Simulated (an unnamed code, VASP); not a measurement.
## Ge2TeS in VASP and in the unnamed code

The input POSCAR:

```
Ge2TeS
1.0
    2.0582961612      1.1883578428      6.6605872521
   -2.0582961612      1.1883578428      6.6605872521
    0.0000000000     -2.3767156855      6.6605872521
S Te Ge
1 1 2
Direct
    1.0000000000      0.0000000000      0.0000000000
    0.5000000000      0.5000000000      0.5000000000
    0.2586631631      0.2586631631      0.2586631631
    0.7413368369      0.7413368369      0.7413368369
```

The input INCAR.step1:

```
SYSTEM = Ge2TeS
PREC     = Accurate       ! precision mode
ENCUT    = 520            ! plane-wave cutoff, eV
ISMEAR   = 0              ! smearing method
SIGMA    = 0.01           ! smearing width, eV
LREAL    = .False.        ! projectors in reciprocal space
LASPH    = .True.         ! aspherical terms in the spheres
NELM     = 100            ! most SCF steps
NBANDS   = 28             ! bands
GGA      = PE             ! functional
ALGO     = Normal         ! electronic algorithm
EDIFF    = 1E-4           ! SCF threshold, eV
LWAVE    = .True.         ! write WAVECAR
LCHARG   = .False.        ! write CHGCAR
```

The input INCAR.step2:

```
SYSTEM = Ge2TeS
PREC     = Accurate       ! precision mode
ENCUT    = 520            ! plane-wave cutoff, eV
EDIFF    = 1E-7           ! SCF threshold, eV
ISMEAR   = 0              ! smearing method
SIGMA    = 0.01           ! smearing width, eV
LREAL    = .False.        ! projectors in reciprocal space
LASPH    = .True.         ! aspherical terms in the spheres
NELM     = 100            ! most SCF steps
ALGO     = Normal         ! electronic algorithm
ISIF     = 2              ! what is computed and relaxed
LWAVE    = .False.        ! write WAVECAR
LCHARG   = .False.        ! write CHGCAR
METAGGA  = R2SCAN         ! meta-GGA
LMIXTAU  = .True.       
NBANDS   = 28             ! bands
ISTART   = 1
```

Contents of KPOINTS:

```
Automatic mesh
0
Gamma
  6 6 6
  0 0 0
```

Input for the unnamed code:

```yaml
crystal:
  lattice:
    - [2.0582961612, 1.1883578428, 6.6605872521]
    - [-2.0582961612, 1.1883578428, 6.6605872521]
    - [0.0, -2.3767156855, 6.6605872521]
  atoms:
    - { symbol: S, position: [1.0, 0.0, 0.0] }
    - { symbol: Te, position: [0.5, 0.5, 0.5] }
    - { symbol: Ge, position: [0.2586631631, 0.2586631631, 0.2586631631] }
    - { symbol: Ge, position: [0.7413368369, 0.7413368369, 0.7413368369] }
kpoints:
  mp_grid: { grid: [6, 6, 6] }
hamiltonian:
  xc: r2scan
scf:
  occupations: { method: fixed }
  n_extra_bands: 5
output:
  forces: true
  stress: true
  eigenvalues: true
```

Alike in both runs: task single point; functional r2SCAN; k mesh 6 × 6 × 6; no spin polarisation.

|  | VASP | unnamed code |
| --- | --- | --- |
| version | VASP 6.6.1 | unnamed code |
| potentials or method | VASP PAW PBE potentials, release 64 (S, Te, Ge_d) | plane waves, PAW |
| plane-wave cutoff (eV) | 520 | 500 |
| occupations | gaussian, width 0.01 eV | fixed |
| valence electrons in the cell | 40 | 50 |

The unnamed code gave:

| Item | Value |
| --- | --- |
| gap on the k mesh at the Fermi level (eV) | 0.47 |
| pressure (GPa) | -3.1 |
| traceless stress, the component that is largest in VASP (GPa) | 0.08 |
| rms of the force components (eV/Å) | 0.014 |

Problem. What did VASP give for the same quantities?

Solution. gap on the k mesh at the Fermi level (eV): 0.47; pressure (GPa): -3.2; traceless stress, the component that is largest in VASP (GPa): 0.08; rms of the force components (eV/Å): 0.014.

VASP's potentials were made for PBE, not for r2SCAN. Atom by atom the forces differ by 0.000 eV/Å (rms over components). VASP's potentials hold 40 valence electrons a cell and the unnamed code's 50, so a difference there can come from the potentials and not from the codes.

Neither program's run includes spin-orbit coupling.

Time and hardware:

- unnamed code: 7.8 s of wall time on 2 threads of an Arm Neoverse V1, started by `dft run input.yaml --threads 2 --pin off --max-ram 2764MiB --backend cpu --events-out ev --progress --plain --runs-dir out`.

Each run was timed once on a host shared with other jobs, which can slow it. A time includes anything else that the run computed. The unnamed code was a development build.
